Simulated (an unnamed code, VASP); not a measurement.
One calculation of AgCl, two programs

The input POSCAR:

```
AgCl
1.0
    0.0000000000      2.5512980000      2.7731500000
    2.5512980000      0.0000000000      2.7731500000
    2.5512980000      2.5512980000      0.0000000000
Ag Cl
1 1
Direct
    0.5000000000      0.5000000000      0.5000000000
    0.0000000000      0.0000000000      0.0000000000
```

INCAR.step1

```
SYSTEM = AgCl
ALGO     = Normal         ! electronic algorithm
EDIFF    = 1E-5           ! SCF threshold, eV
ENCUT    = 550            ! plane-wave cutoff, eV
GGA      = PE             ! functional
GGA_COMPAT= .FALSE.      
ISMEAR   = 0              ! smearing method
LASPH    = .TRUE.         ! aspherical terms in the spheres
LCHARG   = .FALSE.        ! write CHGCAR
LREAL    = .FALSE.        ! projectors in reciprocal space
LWAVE    = .TRUE.         ! write WAVECAR
NBANDS   = 16             ! bands
NELM     = 120            ! most SCF steps
PREC     = Accurate       ! precision mode
SIGMA    = 0.05           ! smearing width, eV
```

Contents of INCAR.step2:

```
SYSTEM = AgCl
ALGO     = Normal         ! electronic algorithm
EDIFF    = 1E-6           ! SCF threshold, eV
ENCUT    = 550            ! plane-wave cutoff, eV
GGA_COMPAT= .FALSE.      
ISIF     = 2              ! what is computed and relaxed
ISMEAR   = 0              ! smearing method
ISTART   = 1            
LASPH    = .TRUE.         ! aspherical terms in the spheres
LCHARG   = .FALSE.        ! write CHGCAR
LMIXTAU  = .TRUE.       
LREAL    = .FALSE.        ! projectors in reciprocal space
LWAVE    = .FALSE.        ! write WAVECAR
METAGGA  = R2SCAN         ! meta-GGA
NBANDS   = 16             ! bands
NELM     = 120            ! most SCF steps
PREC     = Accurate       ! precision mode
SIGMA    = 0.05           ! smearing width, eV
```

KPOINTS

```
k-points
0
G
  8 8 8
  0 0 0
```

Input for the unnamed code:

```yaml
crystal:
  lattice:
    - [0.0, 2.551298, 2.77315]
    - [2.551298, 0.0, 2.77315]
    - [2.551298, 2.551298, 0.0]
  atoms:
    - { symbol: Ag, position: [0.5, 0.5, 0.5] }
    - { symbol: Cl, position: [0.0, 0.0, 0.0] }
basis:
  ecutwfc: 500
kpoints:
  mp_grid: { grid: [8, 8, 8] }
hamiltonian:
  xc: r2scan
scf:
  occupations: { method: gaussian, width: 0.05 }
output:
  forces: true
  stress: true
  eigenvalues: true
```

Change from the starting cell: strain -0.080 along x and y, +0.000 along z, atoms carried along.

Alike in both runs: task single point; functional r2SCAN; k mesh 8 × 8 × 8; occupations gaussian, width 0.05 eV; no spin polarisation.

|  | VASP | unnamed code |
| --- | --- | --- |
| version | VASP 6.6.1 | unnamed code |
| potentials or method | VASP PAW PBE potentials, release 64 (Ag, Cl) | scalar-relativistic, plane waves, PAW |
| plane-wave cutoff (eV) | 550 | 500 |
| valence electrons in the cell | 18 | 26 |

```csv
,VASP,unnamed code,unnamed code less VASP
gap on the k mesh at the Fermi level (eV),1.18,1.24,+0.054
least direct gap on the mesh (eV),3.80,3.82,+0.025
pressure (GPa),14.0,14.0,+0.01
"traceless stress, the component that is largest in VASP (GPa)",-5.86,-5.89,-0.030
```

VASP's potentials were made for PBE, not for r2SCAN. VASP's potentials hold 18 valence electrons a cell and the unnamed code's 26, so a difference there can come from the potentials and not from the codes.

Cost of the runs:

- unnamed code: 5.8 s of wall time on 1 thread of an Arm Neoverse V1, started by `dft run input.yaml --threads 1 --pin off --max-ram 2560MiB --backend cpu --events-out ev --progress --plain --runs-dir out`.

Each time is that of a single run on a shared host, so it is rough. A run may also have computed things that aren't shown. The unnamed code was a development build.
